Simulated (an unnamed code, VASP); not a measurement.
**TiC: VASP beside the unnamed code**

The input INCAR:

```
PREC = Accurate
ENCUT = 520
EDIFF = 1E-7
ISMEAR = 0
SIGMA = 0.15
LREAL = F
LASPH = T
NELM = 100
ALGO = Normal
ISIF = 2
LWAVE = F
LCHARG = T
GGA = PE
LELF = T
LVHAR = T
NBANDS = 15
```

The input KPOINTS:

```
Automatic mesh
0
Gamma
  18 18 18
```

File POSCAR:

```
TiC
1.0
    0.0000000000      2.1640000000      2.1640000000
    2.1640000000      0.0000000000      2.1640000000
    2.1640000000      2.1640000000      0.0000000000
Ti C
1 1
Direct
   -0.0462107209     -0.0462107209      0.0135348068
    0.5000000000      0.5000000000      0.5000000000
```

Input for the unnamed code:

```yaml
crystal:
  lattice:
    - [0.0, 2.164, 2.164]
    - [2.164, 0.0, 2.164]
    - [2.164, 2.164, 0.0]
  atoms:
    - { symbol: Ti, position: [-0.0462107209, -0.0462107209, 0.0135348068] }
    - { symbol: C, position: [0.5, 0.5, 0.5] }
basis:
  ecutwfc: 420
kpoints:
  mp_grid: { grid: [18, 18, 18] }
hamiltonian:
  xc: pbe
scf:
  occupations: { method: gaussian, width: 0.15 }
output:
  forces: true
  stress: true
  eigenvalues: true
```

Alike in both runs: task single point; functional PBE; k mesh 18 × 18 × 18; occupations gaussian, width 0.15 eV; no spin polarisation.

|  | VASP | unnamed code |
| --- | --- | --- |
| version | VASP 6.6.1 | unnamed code |
| potentials or method | VASP PAW PBE potentials, release 64 (Ti_sv, C) | scalar-relativistic, plane waves, PAW |
| plane-wave cutoff (eV) | 520 | 420 |
| valence electrons in the cell | 16 | 16 |

|  | VASP | unnamed code | unnamed code less VASP |
| --- | --- | --- | --- |
| gap on the k mesh at the Fermi level (eV) | none | none | - |
| pressure (GPa) | 7.0 | 6.8 | -0.20 |
| traceless stress, the component that is largest in VASP (GPa) | 7.67 | 7.59 | -0.081 |
| rms of the force components (eV/Å) | 1.197 | 1.190 | -0.0069 |

Atom by atom the forces differ by 0.007 eV/Å (rms over components). A gap of «none» marks a metal or a gap that the smearing closes. The functional is the same, so the differences come from potentials, cutoffs and numerics.

Run times:

- unnamed code: 23 s of wall time on 1 thread of an Intel Xeon 6975P-C (Granite Rapids), started by `dft run input.yaml --threads 1 --pin off --max-ram 2560MiB --backend cpu --events-out ev --progress --plain --runs-dir out`.

Each run was timed once on a shared host, so it is rough. A run may also have computed things that aren't shown. The unnamed code was a development build. These times show the scale of the cost.
